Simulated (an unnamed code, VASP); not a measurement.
One calculation of Ti, two programs

File INCAR:

```
SYSTEM = Ti
ALGO     = Normal         ! electronic algorithm
DIPOL    = 0.5 0.5 0.397
EDIFF    = 1E-6           ! SCF threshold, eV
ENCUT    = 400            ! plane-wave cutoff, eV
GGA      = PE             ! functional
GGA_COMPAT= .FALSE.      
IDIPOL   = 3            
ISIF     = 2              ! what is computed and relaxed
ISMEAR   = 1              ! smearing method
LASPH    = .TRUE.         ! aspherical terms in the spheres
LCHARG   = .FALSE.        ! write CHGCAR
LDIPOL   = .TRUE.       
LREAL    = .FALSE.        ! projectors in reciprocal space
LWAVE    = .FALSE.        ! write WAVECAR
NBANDS   = 32             ! bands
NELM     = 120            ! most SCF steps
NELMDL   = -8           
PREC     = Accurate       ! precision mode
SIGMA    = 0.1            ! smearing width, eV
```

KPOINTS

```
k-points
0
G
  15 15 1
  0 0 0
```

Contents of POSCAR:

```
Ti
1.0
    2.9361876914      0.0000000000      0.0000000000
   -1.4680938457      2.5428131310      0.0000000000
    0.0000000000      0.0000000000     33.7413564300
Ti
4
Direct
    0.3333333333      0.6666666667      0.2963721989
    0.6666666667      0.3333333333      0.3603454305
    0.3333333333      0.6666666667      0.4322724216
    0.6666666667      0.3333333333      0.4991317628
```

Input for the unnamed code:

```yaml
crystal:
  lattice:
    - [2.9361876914, 0.0, 0.0]
    - [-1.4680938457, 2.542813131, 0.0]
    - [0.0, 0.0, 33.74135643]
  atoms:
    - { symbol: Ti, position: [0.3333333333, 0.6666666667, 0.2963721989] }
    - { symbol: Ti, position: [0.6666666667, 0.3333333333, 0.3603454305] }
    - { symbol: Ti, position: [0.3333333333, 0.6666666667, 0.4322724216] }
    - { symbol: Ti, position: [0.6666666667, 0.3333333333, 0.4991317628] }
basis:
  ecutwfc: 420
kpoints:
  mp_grid: { grid: [15, 15, 1] }
hamiltonian:
  xc: pbe
  pseudopotentials: { kind: paw, paw: { folder: soft_1 } }
scf:
  occupations: { method: methfessel_paxton, width: 0.1 }
  n_extra_bands: 8
  max_iter: 160
output:
  forces: true
  eigenvalues: true
  write_density: true
  write_potential: true
  elf: true
  volumetric_format: npy
efield:
  axis: 3
  dipole_correction: true
```

Alike in both runs: task single point; functional PBE; k mesh 15 × 15 × 1; occupations methfessel-paxton of order 1, width 0.1 eV; no spin polarisation.

|  | VASP | unnamed code |
| --- | --- | --- |
| version | VASP 6.6.1 | unnamed code |
| potentials or method | VASP PAW PBE potentials, release 64 (Ti_sv) | scalar-relativistic, plane waves, PAW |
| plane-wave cutoff (eV) | 400 | 420 |
| valence electrons in the cell | 48 | 48 |

|  | VASP | unnamed code | unnamed code less VASP |
| --- | --- | --- | --- |
| gap on the k mesh at the Fermi level (eV) | none | none | - |
| rms of the force components (eV/Å) | 0.180 | 0.180 | -0.0001 |

Atom by atom the forces differ by 0.004 eV/Å (rms over components). A gap of «none» marks a metal or a gap that the smearing closes. With one functional, cell and mesh, what is left measures potentials, basis and numerics.

Cost of the runs:

|  | unnamed code | VASP |
| --- | --- | --- |
| wall time | 7.8 s | not given |
| run on | 4 threads | 1 core |
| processor | AMD EPYC 7R43 (Zen 3) | Intel Xeon 8259CL |
| launch command | `dft run input.yaml --threads 4 --pin off --max-ram 10240MiB --backend cpu --events-out ev --progress --plain --runs-dir out` | `mpirun -np 1 vasp_std > vasp.out` |

Each time is that of a single run on a host shared with other jobs, which can slow it. A run may also have computed things that aren't shown. The unnamed code was a development build.
